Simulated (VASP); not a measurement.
Pt:

```
Pt
1.0
     0.00000    1.98507    1.98507
     1.98507    0.00000    1.98507
     1.98507    1.98507    0.00000
Pt
1
Direct
  0.00000 0.00000 0.00000
```

* Program: VASP 6.6.1
* Task: relaxation of cell and atoms
* Functional: r2SCAN
* Potentials or basis: VASP PAW PBE potentials, release 64 (Pt)
* Cutoff: 550 eV
* k mesh: 10 × 10 × 10
* Occupations: fermi-dirac, width 0.02 eV
* Spin: no spin polarisation

At the start: pressure -5.2 GPa; volume 15.64 Å³/atom.

Question: Where does the relaxation end?

Answer: Over 4 steps the energy falls by 5.3 meV/atom and the volume is 15.33 Å³/atom (-2.0 %); space group Fm-3m (No. 225, to 0.1 Å) before and after.

Step by step:
```csv
step,energy change (eV),largest force (eV/Å),pressure (GPa),volume (Å³)
1,0.0000,0.0000,-5.24,15.64
2,0.0365,0.0000,17.45,14.51
3,-0.0053,0.0000,-0.11,15.34
4,-0.0053,0.0000,0.02,15.33
```

Final structure:
```
CELL_PARAMETERS angstrom
0.00000 1.97168 1.97168
1.97168 0.00000 1.97168
1.97168 1.97168 0.00000
ATOMIC_POSITIONS crystal
Pt 0.00000 0.00000 0.00000
```

Caveat: the PAW data sets were made with another functional, which shifts forces and pressure a little.

The r2SCAN cell relaxation behind this took 70 s of wall time on one MPI rank of Intel Xeon 8481C. The command was `mpirun -np 1 vasp_std > vasp.out`. The host was shared with other jobs.
